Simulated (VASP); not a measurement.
Crystal: TiAl3.

```
Ti Al
1.0
     3.95567    0.00000    0.00000
     0.00000    3.95567    0.00000
     0.00000    0.00000    3.95567
Ti Al
1 3
Direct
  0.00000 0.00000 0.00000
  0.50000 0.50000 0.00000
  0.50000 0.00000 0.50000
  0.00000 0.50000 0.50000
```

| Quantity | Value |
| --- | --- |
| Program | VASP 6.6.1 |
| Task | relaxation of volume and atoms at fixed shape |
| Functional | LDA |
| Potentials or basis | VASP PAW LDA potentials, release 64 (Ti_sv, Al) |
| Cutoff | 500 eV |
| k mesh | 6 × 6 × 6 |
| Occupations | fermi-dirac, width 0.1 eV |
| Spin | no spin polarisation |

At the start: pressure -3.5 GPa; volume 15.47 Å³/atom.

Q: Where does the relaxation end?

A: Over 3 steps the energy falls by 5.5 meV/atom and the volume is 14.99 Å³/atom (-3.1 %); space group Pm-3m (No. 221, to 0.1 Å) before and after.

The path:
```
step  energy change (eV)  largest force (eV/Å)  pressure (GPa)  volume (Å³)
   1              0.0000                0.0000           -3.52        61.90
   2             -0.0150                0.0000            2.14        58.90
   3             -0.0219                0.0000            0.00        59.95
```

Final structure:
```
Ti Al
1.0
     3.91381    0.00000    0.00000
     0.00000    3.91381    0.00000
     0.00000    0.00000    3.91381
Ti Al
1 3
Direct
  0.00000 0.00000 0.00000
  0.50000 0.50000 0.00000
  0.50000 0.00000 0.50000
  0.00000 0.50000 0.50000
```

The LDA cell relaxation behind this (4 atoms in its input) took 49 s on one MPI rank of Intel Xeon 8481C. The command was `mpirun -np 1 vasp_std > vasp.out`. The host was shared with other jobs.
